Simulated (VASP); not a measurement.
# Te2Mo in VASP: single point with PBE0

Aim: the single point of Te2Mo with PBE0.

Everything below comes from runs of VASP 6.6.1. Logs are shortened: lines on timing, memory, paths and dates and some standing lists are left out, and cuts for length are marked.

### 1 The cell of the first run

The cell holds a slab with vacuum, 3 atoms: a = 3.561 Å, b = 3.561 Å, c = 31.534 Å, α = 90.00°, β = 90.00°, γ = 120.00°.

### 2 Single point, PBE0

Contents of POSCAR:

```
Te2Mo
1.0
    3.5613611594      0.0000000000      0.0000000000
   -1.7806805797      3.0842292361      0.0000000000
    0.0000000000      0.0000000000     31.5341825584
Mo Te
1 2
Direct
    0.3333333333      0.6666666667      0.2854045759
    0.6666666667      0.3333333333      0.3421377291
    0.6666666667      0.3333333333      0.2286714228
```

Contents of INCAR.step1:

```
SYSTEM = Te2Mo
PREC = Accurate
ENCUT = 520
EDIFF = 1E-5
ISMEAR = 0
SIGMA = 0.01
LREAL = .False.
LASPH = .True.
NELM = 60
ALGO = Normal
ISIF = 2
LWAVE = .True.
LCHARG = .False.
LDIPOL = .True.
IDIPOL = 3
DIPOL = 0.5 0.5 0.285
GGA = PE
NBANDS = 20
```

Contents of INCAR.step2:

```
SYSTEM = Te2Mo
PREC = Accurate
ENCUT = 520
EDIFF = 1E-7
ISMEAR = 0
SIGMA = 0.01
LREAL = .False.
LASPH = .True.
NELM = 60
ALGO = Normal
ISIF = 2
LWAVE = .False.
LCHARG = .False.
LDIPOL = .True.
IDIPOL = 3
DIPOL = 0.5 0.5 0.285
GGA = PE
LHFCALC = .True.
AEXX = 0.25
PRECFOCK = Normal
ISTART = 1
NBANDS = 20
```

Contents of KPOINTS:

```
regular mesh
0
Gamma
  6 6 1
  0 0 0
```

Potentials or basis: VASP PAW PBE potentials, release 64 (Mo_sv, Te).

Command:

```bash
> cat potpaw_PBE.64/Mo_sv/POTCAR potpaw_PBE.64/Te/POTCAR > POTCAR
> cp INCAR.step1 INCAR
> mpirun -np 1 vasp_std > vasp.out
> cp INCAR.step2 INCAR
> mpirun -np 1 vasp_std > vasp.out
```

OUTCAR:

```text
SYSTEM = Te2Mo
   PREC = Accurate
   ENCUT = 520
   EDIFF = 1E-7
   ISMEAR = 0
   LREAL = .False.
   LASPH = .True.
   NELM = 60
   ISIF = 2
   GGA = PE
   LHFCALC = .True.
   AEXX = 0.25
   PRECFOCK = Normal
   ISTART = 1

 ion  position               nearest neighbor table
   1  0.333  0.667  0.285-   3 2.73   3 2.73   3 2.73   2 2.73   2 2.73   2 2.73
   2  0.667  0.333  0.342-   1 2.73   1 2.73   1 2.73   3 3.58
   3  0.667  0.333  0.229-   1 2.73   1 2.73   1 2.73   2 3.58

  LATTYP: Found a hexagonal cell.
 ALAT       =     3.5613611594
 C/A-ratio  =     8.8545309355

  Lattice vectors:

 A1 = (   3.5613611594,   0.0000000000,   0.0000000000)
 A2 = (  -1.7806805797,   3.0842292361,   0.0000000000)
 A3 = (   0.0000000000,   0.0000000000,  31.5341825584)

Analysis of symmetry for initial positions (statically):
=====================================================================
 Subroutine PRICEL returns:
 Original cell was already a primitive cell.

 Routine SETGRP: Setting up the symmetry group for a
 hexagonal supercell.

 Subroutine GETGRP returns: Found 12 space group operations
 (whereof  6 operations were pure point group operations)
 out of a pool of 24 trial point group operations.

The static configuration has the point symmetry C_3v.
 The point group associated with its full space group is D_3h.

Analysis of symmetry for dynamics (positions and initial velocities):
=====================================================================
 Subroutine PRICEL returns:
 Original cell was already a primitive cell.

 Routine SETGRP: Setting up the symmetry group for a
 hexagonal supercell.

 Subroutine GETGRP returns: Found 12 space group operations
 (whereof  6 operations were pure point group operations)
 out of a pool of 24 trial point group operations.

The dynamic configuration has the point symmetry C_3v.
 The point group associated with its full space group is D_3h.

 Subroutine INISYM returns: Found 12 space group operations
 (whereof  6 operations are pure point group operations),
 and found     1 'primitive' translations

----------------------------------------------------------------------------------------

                                     Primitive cell

  volume of cell :     346.3732

  direct lattice vectors                    reciprocal lattice vectors
     3.561361159  0.000000000  0.000000000     0.280791516  0.162115058  0.000000000
    -1.780680580  3.084229236  0.000000000     0.000000000  0.324230115  0.000000000
[... 83 lines left out ...]
   EFERMI =   0.00;   METHOD = LEGACY
   ISMEAR =     0;   SIGMA  =   0.01  broadening in eV -4-tet -1-fermi 0-gaus
   EFERMI_NEDOS =   21; number of points for ismear=-14 and -15
   IALGO  =     38    algorithm
   IMIX   =      1    mixing-type and parameters
     AMIX     =   0.40;   BMIX     =  1.00
     AMIX_MAG =   1.60;   BMIX_MAG =  1.00
  volume/ion in A,a.u.               =     115.46       779.15
  Fermi-wavevector in a.u.,A,eV,Ry     =   0.690586  1.305019  6.488744  0.476909
  Thomas-Fermi vector in A             =   1.771996
   LORBIT       =      0    0 simple, 1 ext, 2 COOP (PROOUT), +10 PAW based schemes
   GGA     = PE    functional components
   LHFCALC =     T    Hartree Fock is set to
   PRECFOCK=normal    Normal, Fast or Accurate (Low or Medium for compatibility)
   ENCUT4O =  -1.0   cutoff for four orbital integrals eV
   NKREDX  =     1    reduce k-point grid by
   NKREDY  =     1    reduce k-point grid by
   NKREDZ  =     1    reduce k-point grid by
   AEXX    =    0.2500 exact exchange contribution
   HFSCREEN=    0.0000 screening length (either q_TF or 0.3 A-1)
   HFSCREENC=   0.0000 screening length for correlation (either q_TF or 0.3 A-1)
   ENCUTFOCK=  -1.0 apply spherical cutoff to Coloumb kernel
   IVDW    =     0    specifies the selected vdW correction
   LEPSILON=     F    determine dielectric tensor
   LRPA    =     F    only Hartree local field effects (RPA)
 non-spin polarized calculation
 Gauss-broadening in eV      SIGMA  =   0.01
  energy-cutoff  :      520.00
  volume of cell :      346.37
 maximum number of plane-waves:      9441
 NGX is ok and might be reduce to    28
  NGX = 20; NGY = 20; NGZ =180

 number of electron      26.0000001 magnetization

 dipolmoment           0.000000      0.000000     -0.000003 electrons x Angstroem

 Free energy of the ion-electron system (eV)
  ---------------------------------------------------
  ext. energy  EPLUGINS =         0.00000000
  ---------------------------------------------------
  free energy    TOTEN  =       -24.00438294 eV

  energy without entropy =      -24.00438294  energy(sigma->0) =      -24.00438294

 E-fermi :  -2.6565     XC(G=0):  -2.0763

 val. band max:       -2.7848019495   @ k =   0.3333   0.3333   0.0000
 cond. band min:      -0.6555215444   @ k =   0.3333   0.3333   0.0000
 fundamental gap:      2.1292804050
 Fermi energy:        -2.6565353683

 k-point     1 :       0.0000    0.0000    0.0000
  band No.  band energies     occupation
      1     -67.6309      2.00000
      2     -40.3511      2.00000
      3     -40.2324      2.00000
      4     -40.2324      2.00000
      5     -16.7077      2.00000
      6     -15.5936      2.00000
[... 150 lines left out ...]
     19       3.8218      0.00000
     20       5.9389      0.00000

------------------------ aborting loop because EDIFF is reached ----------------------------------------

 vacuum level on the upper side and lower side of the slab       (xc-potential included)        -0.005        -0.005

  FORCE on cell =-STRESS in cart. coord.  units (eV):
  Direction    XX          YY          ZZ          XY          YZ          ZX
  --------------------------------------------------------------------------------------
  -------------------------------------------------------------------------------------
  Total       -1.6237355     -1.6237355     -1.1138783      0.0000000      0.0000000     -0.0000000
  in kB       -7.5107209     -7.5107209     -5.1523348      0.0000000      0.0000000     -0.0000000
  external PRESSURE =      -6.7245922 kB  Pullay stress =       0.0000000 kB

 VOLUME and BASIS-vectors are now :
 -----------------------------------------------------------------------------
  energy-cutoff  :      520.00
  volume of cell :      346.37
      direct lattice vectors                 reciprocal lattice vectors
     3.561361159  0.000000000  0.000000000     0.280791516  0.162115058  0.000000000
    -1.780680580  3.084229236  0.000000000     0.000000000  0.324230115  0.000000000
     0.000000000  0.000000000 31.534182558     0.000000000  0.000000000  0.031711620

 POSITION                                       TOTAL-FORCE (eV/Angst)
 -----------------------------------------------------------------------------------
     -0.00000      2.05615      9.00000         0.000000      0.000000      0.000000
      1.78068      1.02808     10.78903        -0.000000     -0.000000     -0.303821
      1.78068      1.02808      7.21097        -0.000000     -0.000000      0.303821
 -----------------------------------------------------------------------------------
    total drift:                                0.000000     -0.000000     -0.000009

  FREE ENERGIE OF THE ION-ELECTRON SYSTEM (eV)
  ---------------------------------------------------
  free  energy   TOTEN  =       -24.0043829382 eV

  energy  without entropy=      -24.0043829382  energy(sigma->0) =      -24.00438294

 vacuum level on the upper side and lower side of the slab         2.785         2.785
```

Run time: 34 min. Hardware: 1 thread of AMD EPYC 7R13 (Zen 3), shared host; peak memory 0.51 GiB.

Results:

```yaml
Free_energy: -24.0044 eV
Largest_force: 0.304 eV/Å
Band_gap_on_the_k_mesh: 2.13 eV
```

Forces on the atoms (eV/Å):
```
Mo   0.000  0.000  0.000
Te   0.000  0.000 -0.304
Te   0.000  0.000  0.304
```

Caveat: the PAW data sets were made with another functional, which shifts forces and pressure a little; spin-orbit coupling is left out, which moves the levels of the heavy elements.
